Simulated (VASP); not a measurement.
Crystal: Pb3Se.

```xyz
4
Lattice="4.8700 0.0000 0.0000 0.0000 4.8700 0.0000 0.0000 0.0000 4.8700" Properties=species:S:1:pos:R:3 pbc="T T T"
Se    0.0000    0.0000    0.0000
Pb    0.0000    2.4350    2.4350
Pb    2.4350    0.0000    2.4350
Pb    2.4350    2.4350    0.0000
```

```yaml
Program: VASP 6.6.1
Task: relaxation of cell and atoms
Functional: PBE
Potentials_or_basis: VASP PAW PBE potentials, release 64 (Se, Pb_d)
Cutoff: 500 eV
k_mesh: 5 × 5 × 5
Occupations: methfessel-paxton, width 0.02 eV
Spin: no spin polarisation
```

At the start: pressure 1.3 GPa; volume 28.88 Å³/atom.

How do energy, volume and symmetry change on relaxing?

Over 3 steps the energy falls by 3.1 meV/atom and the volume is 29.66 Å³/atom (+2.7 %); space group Pm-3m (No. 221, to 0.1 Å) before and after.

The path:
```csv
step,energy change (eV),largest force (eV/Å),pressure (GPa),volume (Å³)
1,0.0000,0.0000,1.27,115.50
2,-0.0116,0.0000,-0.28,119.38
3,-0.0122,0.0000,0.00,118.64
```

Final structure:
```yaml
crystal:
  lattice:
    - [4.91369, 0.00000, 0.00000]
    - [0.00000, 4.91369, 0.00000]
    - [0.00000, 0.00000, 4.91369]
  atoms:
    - { symbol: Se, position: [0.00000, 0.00000, 0.00000] }
    - { symbol: Pb, position: [0.00000, 0.50000, 0.50000] }
    - { symbol: Pb, position: [0.50000, 0.00000, 0.50000] }
    - { symbol: Pb, position: [0.50000, 0.50000, 0.00000] }
```

The PBE cell relaxation behind this (4 atoms in its input) took 67 s on one MPI rank of Intel Xeon (Emerald Rapids). The command was `mpirun -np 1 vasp_std > vasp.out`. The host was shared, so the time is rough.
